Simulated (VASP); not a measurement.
The system is IrRu.

```
CELL_PARAMETERS angstrom
2.72491 0.00000 0.00000
-1.36246 2.35984 0.00000
0.00000 0.00000 4.33070
ATOMIC_POSITIONS crystal
Ru 0.66667 0.33333 0.00000
Ir 0.00000 0.00000 0.50000
```

| Item | Value |
| --- | --- |
| Program | VASP 6.6.1 |
| Task | relaxation of cell and atoms |
| Functional | PBEsol |
| Potentials or basis | VASP PAW PBE potentials, release 64 (Ru_pv, Ir) |
| Cutoff | 500 eV |
| k mesh | 9 × 9 × 5 |
| Occupations | gaussian, width 0.1 eV |
| Spin | no spin polarisation |

At the start: pressure -5.2 GPa; volume 13.92 Å³/atom.

Q: How do energy, volume and symmetry change on relaxing?

A: Over 6 steps the energy falls by 3.4 meV/atom and the volume is 13.72 Å³/atom (-1.5 %); space group P-6m2 (No. 187, to 0.1 Å) before and after.

Step by step:
```tsv
step	energy change (eV)	largest force (eV/Å)	pressure (GPa)	volume (Å³)
1	0.0000	0.0000	-5.19	27.85
2	0.0809	0.0000	21.54	26.07
3	-0.0067	0.0000	-0.11	27.45
4	-0.0067	0.0000	0.01	27.44
5	-0.0067	0.0000	0.12	27.43
6	-0.0067	0.0000	0.11	27.43
```

Final structure:
```
CELL_PARAMETERS angstrom
2.70889 0.00000 0.00000
-1.35444 2.34596 0.00000
0.00000 0.00000 4.31685
ATOMIC_POSITIONS crystal
Ru 0.66667 0.33333 0.00000
Ir 0.00000 0.00000 0.50000
```

Caveat: the PAW data sets were made with another functional, which shifts forces and pressure a little.

Time and hardware: the PBEsol cell relaxation behind this (2 atoms in its input) took 66 s on one MPI rank of Intel Xeon 8481C. The command was `mpirun -np 1 vasp_std > vasp.out`. The host was shared with other jobs, which can slow a run.
